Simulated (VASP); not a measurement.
# WS2 (P6_3/mmc) in VASP: further runs, part 2 of 2

VASP 6.6.1. Earlier steps stand in the parts before.

### Step 3. Relaxation of cell and atoms, PBE+D3(BJ)

This run uses another cell than the first one, of 18.24 Å³/atom.

The input, INCAR:

```
PREC = Accurate
ENCUT = 600
EDIFF = 1E-6
ISMEAR = 0
SIGMA = 0.01
LREAL = False
LASPH = True
NELM = 100
ALGO = Normal
ISIF = 3
LWAVE = False
LCHARG = False
GGA = PE
IVDW = 12
IBRION = 2
NSW = 100
EDIFFG = -0.003
```

The input, KPOINTS:

```
Automatic mesh
0
Gamma
  12 12 3
```

The input, POSCAR:

```
WS2
1.0
    3.1800000000      0.0000000000      0.0000000000
   -1.5900000000      2.7539607840      0.0000000000
    0.0000000000      0.0000000000     12.5000000000
W S
2 4
Direct
    0.3333333333      0.6666666667      0.2500000000
    0.6666666667      0.3333333333      0.7500000000
    0.3333333333      0.6666666667      0.6250000000
    0.6666666667      0.3333333333      0.1250000000
    0.3333333333      0.6666666667      0.8750000000
    0.6666666667      0.3333333333      0.3750000000
```

Potentials or basis: VASP PAW PBE potentials, release 64 (W_sv, S).

Started as:

```
$ cat potpaw_PBE.64/W_sv/POTCAR potpaw_PBE.64/S/POTCAR > POTCAR
$ mpirun -np 1 vasp_std > vasp.out
```

OUTCAR:

```text
PREC = Accurate
   ENCUT = 600
   EDIFF = 1E-6
   ISMEAR = 0
   LREAL = False
   LASPH = True
   NELM = 100
   ISIF = 3
   GGA = PE
   IVDW = 12
   IBRION = 2
   NSW = 100
   EDIFFG = -0.003
 IVDW          = 12

 ion  position               nearest neighbor table
   1  0.333  0.667  0.250-   4 2.41   6 2.41   4 2.41   6 2.41   4 2.41   6 2.41
   2  0.667  0.333  0.750-   3 2.41   5 2.41   3 2.41   5 2.41   3 2.41   5 2.41
   3  0.333  0.667  0.625-   2 2.41   2 2.41   2 2.41
   4  0.667  0.333  0.125-   1 2.41   1 2.41   1 2.41
   5  0.333  0.667  0.875-   2 2.41   2 2.41   2 2.41
   6  0.667  0.333  0.375-   1 2.41   1 2.41   1 2.41

  LATTYP: Found a hexagonal cell.
 ALAT       =     3.1800000000
 C/A-ratio  =     3.9308176101

  Lattice vectors:

 A1 = (   3.1800000000,   0.0000000000,   0.0000000000)
 A2 = (  -1.5900000000,   2.7539607840,   0.0000000000)
 A3 = (   0.0000000000,   0.0000000000,  12.5000000000)

Analysis of symmetry for initial positions (statically):
=====================================================================
 Subroutine PRICEL returns:
 Original cell was already a primitive cell.

 Routine SETGRP: Setting up the symmetry group for a
 hexagonal supercell.

 Subroutine GETGRP returns: Found 24 space group operations
 (whereof 12 operations were pure point group operations)
 out of a pool of 24 trial point group operations.

The static configuration has the point symmetry D_3d.
 The point group associated with its full space group is D_6h.

Analysis of symmetry for dynamics (positions and initial velocities):
=====================================================================
 Subroutine PRICEL returns:
 Original cell was already a primitive cell.

 Routine SETGRP: Setting up the symmetry group for a
 hexagonal supercell.

 Subroutine GETGRP returns: Found 24 space group operations
 (whereof 12 operations were pure point group operations)
 out of a pool of 24 trial point group operations.

The dynamic configuration has the point symmetry D_3d.
[... 123 lines left out ...]
   ISMEAR =     0;   SIGMA  =   0.01  broadening in eV -4-tet -1-fermi 0-gaus
   EFERMI_NEDOS =   21; number of points for ismear=-14 and -15
   IALGO  =     38    algorithm
   IMIX   =      4    mixing-type and parameters
     AMIX     =   0.40;   BMIX     =  1.00
     AMIX_MAG =   1.60;   BMIX_MAG =  1.00
  volume/ion in A,a.u.               =      18.24       123.12
  Fermi-wavevector in a.u.,A,eV,Ry     =   1.277353  2.413847 22.199688  1.631631
  Thomas-Fermi vector in A             =   2.409958
   LORBIT       =      0    0 simple, 1 ext, 2 COOP (PROOUT), +10 PAW based schemes
   GGA     = PE    functional components
   LHFCALC =     F    Hartree Fock is set to
   AEXX    =    0.0000 exact exchange contribution
   IVDW    =    12    specifies the selected vdW correction
   LEPSILON=     F    determine dielectric tensor
   LRPA    =     F    only Hartree local field effects (RPA)
 conjugate gradient relaxation of ions
 non-spin polarized calculation
 Gauss-broadening in eV      SIGMA  =   0.01
  energy-cutoff  :      600.00
  volume of cell :      109.47
 maximum number of plane-waves:      3677
 NGX is ok and might be reduce to    28
   NGX = 13   NGY = 13   NGZ = 49

--------------------------------------- Ionic step        1  -------------------------------------------

 number of electron      51.9999998 magnetization

 Free energy of the ion-electron system (eV)
  ---------------------------------------------------
  ext. energy  EPLUGINS =         0.00000000
  ---------------------------------------------------
  free energy    TOTEN  =       -47.28280794 eV

  energy without entropy =      -47.28280794  energy(sigma->0) =      -47.28280794

------------------------ aborting loop because EDIFF is reached ----------------------------------------

 Edisp (eV)   -2.48643

 E8    (eV) :    -1.0443
[... 117 lines left out ...]
  FREE ENERGIE OF THE ION-ELECTRON SYSTEM (eV)
  ---------------------------------------------------
  free  energy   TOTEN  =       -49.7811040350 eV

  energy  without entropy=      -49.7811040350  energy(sigma->0) =      -49.78110404

[... ionic steps 4 to 11 ...]

--------------------------------------- Ionic step       12  -------------------------------------------

 number of electron      51.9999999 magnetization

------------------------ aborting loop because EDIFF is reached ----------------------------------------
[... 83 lines left out ...]
--------------------------------------- Ionic step       14  -------------------------------------------

 number of electron      51.9999999 magnetization

 Free energy of the ion-electron system (eV)
  ---------------------------------------------------
  ext. energy  EPLUGINS =         0.00000000
  ---------------------------------------------------
  free energy    TOTEN  =       -47.19158806 eV

  energy without entropy =      -47.19158806  energy(sigma->0) =      -47.19158806

 E-fermi :   7.9233     XC(G=0): -11.0780

 val. band max:        7.7299817591   @ k =   0.0000   0.0000   0.0000
 cond. band min:       8.6367097233   @ k =   0.1667   0.1667   0.0000
 fundamental gap:      0.9067279642
 Fermi energy:         7.9233179488

 k-point     1 :       0.0000    0.0000    0.0000
  band No.  band energies     occupation
      1     -66.9197      2.00000
      2     -66.9197      2.00000
      3     -31.1771      2.00000
      4     -31.1770      2.00000
      5     -30.9991      2.00000
      6     -30.9991      2.00000
[... 805 lines left out ...]
     30       9.8843      0.00000
     31      10.7625      0.00000

 [... further k-points ...]

------------------------ aborting loop because EDIFF is reached ----------------------------------------

 Edisp (eV)   -2.61062

 E8    (eV) :    -1.0971
[... 29 lines left out ...]
  FREE ENERGIE OF THE ION-ELECTRON SYSTEM (eV)
  ---------------------------------------------------
  free  energy   TOTEN  =       -49.8022118632 eV

  energy  without entropy=      -49.8022118632  energy(sigma->0) =      -49.80221186

 reached required accuracy - stopping structural energy minimisation
```

CONTCAR:

```text
WS2
   1.00000000000000
     3.1541525179382082    0.0000000000000001    0.0000000000000000
    -1.5770762589691041    2.7315762079114796    0.0000000000000000
    -0.0000000000000000   -0.0000000000000000   12.1409663304015147
  W               S
     2     4
Direct
     0.3333333332999970    0.6666666667000030    0.2500000000000000
     0.6666666667000030    0.3333333332999970    0.7500000000000000
     0.3333333332999970    0.6666666667000030    0.6202968242059735
     0.6666666667000030    0.3333333332999970    0.1202968242059735
     0.3333333332999970    0.6666666667000030    0.8797031757940265
     0.6666666667000030    0.3333333332999970    0.3797031757940265

  0.00000000E+00  0.00000000E+00  0.00000000E+00
  0.00000000E+00  0.00000000E+00  0.00000000E+00
  0.00000000E+00  0.00000000E+00  0.00000000E+00
  0.00000000E+00  0.00000000E+00  0.00000000E+00
  0.00000000E+00  0.00000000E+00  0.00000000E+00
  0.00000000E+00  0.00000000E+00  0.00000000E+00
```

Wall time 35 min (1 thread of Intel Xeon 8259CL, shared host); peak memory 0.37 GiB.

What came out:

```
Free energy                           : -49.8022 eV
Relaxed volume                        : 17.43 Å³/atom
Relaxed cell                          : a = 3.154 Å, b = 3.154 Å, c = 12.141 Å, α = 90.00°, β = 90.00°, γ = 120.00°
Space group after relaxing (to 0.1 Å) : P6_3/mmc (No. 194)
Energy gained by relaxing             : 5.5 meV/atom
Ionic steps                           : 14
Pressure after relaxing               : 0.0 GPa
Band gap on the k mesh                : 0.91 eV (least direct gap 1.83 eV)
Dispersion energy per atom            : -0.435 eV
```

Step by step:
```csv
step,energy change (eV),largest force (eV/Å),pressure (GPa),volume (Å³)
1,0.0000,0.1376,-1.52,109.47
2,-0.0075,0.3287,1.82,106.74
3,-0.0119,0.2556,0.51,107.76
4,-0.0146,0.0716,-0.68,107.53
5,-0.0164,0.0531,-0.22,107.62
6,-0.0201,0.0478,-0.21,107.24
7,-0.0288,0.0341,-0.15,106.08
8,-0.0309,0.0028,0.17,103.77
9,-0.0329,0.0242,0.02,104.82
10,-0.0329,0.0218,0.03,104.68
11,-0.0325,0.0731,-0.38,104.65
12,-0.0330,0.0017,-0.07,104.67
13,-0.0329,0.0058,0.17,104.47
14,-0.0330,0.0009,0.01,104.60
```

Final structure:
```
W S
1.0
     3.15415    0.00000    0.00000
    -1.57708    2.73158    0.00000
     0.00000    0.00000   12.14097
W S
2 4
Direct
  0.33333 0.66667 0.25000
  0.66667 0.33333 0.75000
  0.33333 0.66667 0.62030
  0.66667 0.33333 0.12030
  0.33333 0.66667 0.87970
  0.66667 0.33333 0.37970
```

Caveat: spin-orbit coupling is left out, which moves the levels of the heavy elements.
